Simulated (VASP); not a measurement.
Input of a VASP 6.6.1 run:

INCAR

```
SYSTEM = Na
ALGO = Normal ; EDIFF = 1E-6
ENCUT = 500 ; GGA = PS
GGA_COMPAT = .FALSE. ; ISIF = 2
ISMEAR = 1 ; IVDW = 12
LASPH = .TRUE. ; LCHARG = .FALSE.
LREAL = .FALSE. ; LWAVE = .FALSE.
NBANDS = 10 ; NELM = 120
PREC = Accurate ; SIGMA = 0.1
```

KPOINTS

```
k-points
0
G
  5 5 5
  0 0 0
```

The input POSCAR:

```
Na
1.0
    4.5665810447      0.0000000000      0.0000000000
    0.0000000000      4.5665810447      0.0000000000
    0.0000000000      0.0000000000      4.5665810447
Na
1
Direct
    0.0000000000      0.0000000000      0.0000000000
```

Potentials or basis: VASP PAW PBE potentials, release 64 (Na_pv).

Command:

```sh
$ cat potpaw_PBE.64/Na_pv/POTCAR > POTCAR
$ mpirun -np 1 vasp_std > vasp.out
```

Task: Estimate the pressure.

Result: 0.0 GPa.

Task: What does it give for the dispersion energy per atom?

Result: -0.360 eV.

Task: Estimate the band gap on the k mesh.

Result: Zero (an odd number of electrons rules out a gap without spin polarisation).

Caveat: the PAW data sets were made with another functional, which shifts forces and pressure a little.

The PBEsol+D3(BJ) single point behind this took 4.1 s on one MPI rank of Intel Xeon 8481C. The host was shared with other jobs.
